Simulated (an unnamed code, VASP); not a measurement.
**TePtS: VASP beside the unnamed code**

INCAR

```
SYSTEM = TePtS
PREC = Accurate
ENCUT = 520
EDIFF = 1E-7
ISMEAR = -1
SIGMA = 0.02
LREAL = .FALSE.
LASPH = .TRUE.
NELM = 60
ALGO = Normal
ISIF = 2
LWAVE = .FALSE.
LCHARG = .FALSE.
LDIPOL = .TRUE.
IDIPOL = 3
DIPOL = 0.5 0.5 0.299
GGA = PE
NBANDS = 18
```

KPOINTS

```
Automatic mesh
0
G
  12 12 1
  0 0 0
```

File POSCAR:

```
TePtS
1.0
    3.5847196444      0.0000000000      0.0000000000
   -1.7923598222      3.1044582775      0.0000000000
    0.0000000000      0.0000000000     30.1057745008
Pt S Te
1 1 1
Direct
    0.0000000000      0.0000000000      0.3021588931
    0.3333333333      0.6666666667      0.3448301985
    0.6666666667      0.3333333333      0.2498488224
```

Input for the unnamed code:

```yaml
crystal:
  lattice:
    - [3.5847196444, 0.0, 0.0]
    - [-1.7923598222, 3.1044582775, 0.0]
    - [0.0, 0.0, 30.1057745008]
  atoms:
    - { symbol: Pt, position: [0.0, 0.0, 0.3021588931] }
    - { symbol: S, position: [0.3333333333, 0.6666666667, 0.3448301985] }
    - { symbol: Te, position: [0.6666666667, 0.3333333333, 0.2498488224] }
  periodic: [true, true, false]
kpoints:
  mp_grid: { grid: [12, 12, 1] }
  band_path:
    path:
      - [0.0, 0.0, 0.0]
      - [0.5, 0.0, 0.0]
      - [0.3333333333, 0.3333333333, 0.0]
      - [0.2, 0.0, 0.0]
    npoints: 1
hamiltonian:
  xc: pbe
scf:
  occupations: { method: fermi_dirac, width: 0.02 }
  n_extra_bands: 4
output:
  forces: true
  stress: true
  eigenvalues: true
```

Change from the starting cell: hydrostatic strain -5.0%.

Alike in both runs: task single point; functional PBE; k mesh 12 × 12 × 1; occupations fermi-dirac, width 0.02 eV; no spin polarisation.

```csv
,VASP,unnamed code
version,VASP 6.6.1,unnamed code
potentials or method,"VASP PAW PBE potentials, release 64 (Pt, S, Te)","plane waves, PAW"
plane-wave cutoff (eV),520,420
valence electrons in the cell,22,40
```

VASP gave:

* rms of the force components (eV/Å): 0.142

Task: Which values does the unnamed code return?

Result: rms of the force components (eV/Å): 0.155.

Atom by atom the forces differ by 0.017 eV/Å (rms over components). VASP's potentials hold 22 valence electrons a cell and the unnamed code's 40, so a difference there can come from the potentials and not from the codes.

Spin-orbit coupling is off throughout.

Time and hardware:

|  | VASP | unnamed code |
| --- | --- | --- |
| wall time | not given | 5.2 s |
| run on | 1 core | 4 threads |
| processor | Intel Xeon 8259CL | Arm Neoverse V2 |
| launch command | `mpirun -np 1 vasp_std > vasp.out` | `dft run input.yaml --threads 4 --pin off --max-ram 5529MiB --backend cpu --events-out ev --progress --plain --runs-dir out` |

Each time is that of a single run on a shared host, so it is rough. A time includes anything else that the run computed. The unnamed code was a development build.
